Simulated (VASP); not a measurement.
Write the native input for VASP 6.6.1 that does the following.

```yaml
Task: single point
Functional: LDA
Potentials_or_basis: VASP PAW LDA potentials, release 64 (Y_sv, H, Se)
Cutoff: 500 eV
k_mesh: 4 × 4 × 3
Occupations: gaussian, width 0.01 eV
Spin: no spin polarisation
Dipole_correction: no
Further_INCAR_settings: ALGO = Normal; EDIFF = 1e-06; NBANDS = 16
```

The structure of YHSe lies in POSCAR:

```
YHSe
1.0
    3.8409310000      0.0000000000      0.0000000000
   -1.9204660000      3.3263440000      0.0000000000
    0.0000000000      0.0000000000      3.9155500000
Y H Se
1 1 1
Direct
    0.0000000000      0.0000000000      0.0000000000
    0.3783333333      0.6666666667      0.0000000000
    0.6666666667      0.3333333333      0.5000000000
```

The input as run:

INCAR

```
SYSTEM = YHSe
PREC = Accurate
ENCUT = 500
EDIFF = 1E-6
ISMEAR = 0
SIGMA = 0.01
LREAL = .FALSE.
LASPH = .TRUE.
NELM = 120
ALGO = Normal
ISIF = 2
LWAVE = .FALSE.
LCHARG = .FALSE.
NBANDS = 16
GGA_COMPAT = .FALSE.
```

KPOINTS

```
Automatic mesh
0
G
  4 4 3
  0 0 0
```

Potentials or basis: VASP PAW LDA potentials, release 64 (Y_sv, H, Se).

Command:

```console
$ cat potpaw_LDA.64/Y_sv/POTCAR potpaw_LDA.64/H/POTCAR potpaw_LDA.64/Se/POTCAR > POTCAR
$ mpirun -np 1 vasp_std > vasp.out
```

It gave:

```json
{
  "Pressure": "-4.8 GPa",
  "Largest force": "0.722 eV/Å",
  "Band gap on the k mesh": "1.67 eV, indirect (least direct gap 2.21 eV)"
}
```

Caveat: the k points lie up to 0.53 Å⁻¹ apart.

It took 9 s on 1 thread of AMD EPYC 9R45 96-Core Processor (Zen 5), on a shared host, peak memory 0.14 GiB.
